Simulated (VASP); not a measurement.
A run of VASP 6.6.1:

The input INCAR:

```
  PREC = Accurate
  ENCUT = 500
  EDIFF = 1E-6
  ISMEAR = -1
  SIGMA = 0.15
  LREAL = False
  LASPH = True
  NELM = 120
  ALGO = Normal
  ISIF = 2
  LWAVE = False
  LCHARG = False
  GGA = PE
  IVDW = 12
  NBANDS = 10
  GGA_COMPAT = False
```

KPOINTS

```
Automatic mesh
0
Gamma
  6 6 6
```

File POSCAR:

```
K
1.0
    3.9816830000      0.0000000000      0.0000000000
    0.0000000000      3.9816830000      0.0000000000
    0.0000000000      0.0000000000      3.9816830000
K
1
Direct
    0.5000000000      0.5000000000      0.5000000000
```

Potentials or basis: VASP PAW PBE potentials, release 64 (K_sv).

Command:

```console
$ cat potpaw_PBE.64/K_sv/POTCAR > POTCAR
$ mpirun -np 1 vasp_std > vasp.out
```

Hardware: 1 thread of AMD EPYC 9R45 96-Core Processor (Zen 5), on a shared host.

Question: How long does it take, and how much memory?

Answer: Run time: 4.2 s on 1 thread of AMD EPYC 9R45 96-Core Processor (Zen 5) (shared host), peak memory 0.13 GiB. Counts: scf iterations 10, k points 20.
